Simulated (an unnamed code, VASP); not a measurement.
# AlAs: VASP beside the unnamed code

File INCAR:

```
  ALGO = Normal
  EDIFF = 1E-6
  ENCUT = 500
  GGA = PE
  GGA_COMPAT = F
  ISIF = 2
  ISMEAR = 0
  LASPH = T
  LCHARG = F
  LREAL = F
  LWAVE = F
  NBANDS = 11
  NELM = 120
  PREC = Accurate
  SIGMA = 0.022
```

The input KPOINTS:

```
k-points
0
Gamma
  8 8 8
```

Contents of POSCAR:

```
AlAs
1.0
    0.0000000000      2.8304000000      2.8304000000
    2.8304000000      0.0000000000      2.8304000000
    2.8304000000      2.8304000000      0.0000000000
As Al
1 1
Direct
    0.7500000000      0.7500000000      0.7500000000
    0.0000000000      0.0000000000      0.0000000000
```

input.yaml

```yaml
crystal:
  lattice:
    - [0.0, 2.8304, 2.8304]
    - [2.8304, 0.0, 2.8304]
    - [2.8304, 2.8304, 0.0]
  atoms:
    - { symbol: As, position: [0.75, 0.75, 0.75] }
    - { symbol: Al, position: [0.0, 0.0, 0.0] }
hamiltonian:
  xc: pbe
  pseudopotentials: { kind: paw }
kpoints:
  mp_grid: { grid: [8, 8, 8] }
scf:
  occupations: { method: gaussian, width: 0.022 }
output:
  forces: true
  stress: true
  eigenvalues: true
  write_density: true
  write_potential: true
  elf: true
  volumetric_format: npy
```

Alike in both runs: task single point; functional PBE; k mesh 8 × 8 × 8; occupations gaussian, width 0.022 eV; no spin polarisation.

|  | VASP | unnamed code |
| --- | --- | --- |
| version | VASP 6.6.1 | unnamed code |
| potentials or method | VASP PAW PBE potentials, release 64 (As, Al) | unnamed-code PAW |
| plane-wave cutoff (eV) | 500 | 420 |
| valence electrons in the cell | 8 | 18 |

```tsv
	VASP	unnamed code	unnamed code less VASP
gap on the k mesh at the Fermi level (eV)	1.43	1.44	+0.010
least direct gap on the mesh (eV)	2.06	2.05	-0.007
pressure (GPa)	2.8	2.6	-0.19
```

VASP's potentials hold 8 valence electrons a cell and the unnamed code's 18, so a difference there can come from the potentials and not from the codes.

Time and hardware:

|  | VASP | unnamed code |
| --- | --- | --- |
| wall time | not given | 4.1 s |
| run on | 1 core | 2 threads |
| processor | Intel Xeon Platinum 8259CL (Skylake/Cascade Lake) | Intel Xeon at 2.5 GHz (Skylake/Cascade Lake) |
| launch command | `mpirun -np 1 vasp_std > vasp.out` | `dft run input.yaml --threads 2 --pin off --max-ram 5632MiB --backend cpu --events-out ev --progress --plain --runs-dir out` |

Each run was timed once on a shared host, so it is rough. A time includes anything else that the run computed. The unnamed code was a development build. These times show the scale of the cost.
